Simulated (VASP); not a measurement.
## MoSeS: single point with PBEsol+D4

System: MoSeS, a slab with vacuum.

```xyz
3
Lattice="3.1854 0.0000 0.0000 -1.5927 2.7587 0.0000 0.0000 0.0000 25.1913" Properties=species:S:1:pos:R:3 pbc="T T T"
S     0.0000    1.8391   14.6271
Mo    3.1854    0.0000   16.1954
Se    0.0000    1.8391   17.8966
```

```json
{
 "Program": "VASP 6.6.1",
 "Task": "single point",
 "Functional": "PBEsol",
 "Dispersion": "D4",
 "Potentials or basis": "VASP PAW PBE potentials, release 64 (S, Mo_sv, Se)",
 "Cutoff": "400 eV",
 "k mesh": "12 × 12 × 1",
 "Occupations": "gaussian, width 0.04 eV",
 "Spin": "no spin polarisation",
 "Dipole correction": "yes",
 "Further INCAR settings": "ALGO = Normal; EDIFF = 1e-06; NBANDS = 20; NELMDL = -8"
}
```

The largest force is 0.658 eV/Å. The band gap on the k mesh is 1.67 eV (least direct gap 1.79 eV). The dispersion energy per atom is -0.180 eV.

Forces on the atoms (eV/Å):
```
S    0.000  0.000  0.658
Mo   0.000  0.000 -0.641
Se   0.000  0.000 -0.017
```

Levels at points of the mesh, in eV from the valence-band top:
```tsv
k point	band 11	band 12	band 13	band 14	band 15	band 16
(0.00, 0.00, 0.00)	-1.10	-1.10	-0.28	2.89	2.89	3.34
(0.50, 0.00, 0.00)	-2.04	-0.71	-0.61	2.29	2.65	3.75
```

It took 49 s on 1 thread of Intel(R) Xeon(R) 6975P-C (Granite Rapids), with other jobs on the host, peak memory 0.3 GiB.

Caveat: the PAW data sets were made with another functional, which shifts forces and pressure a little.
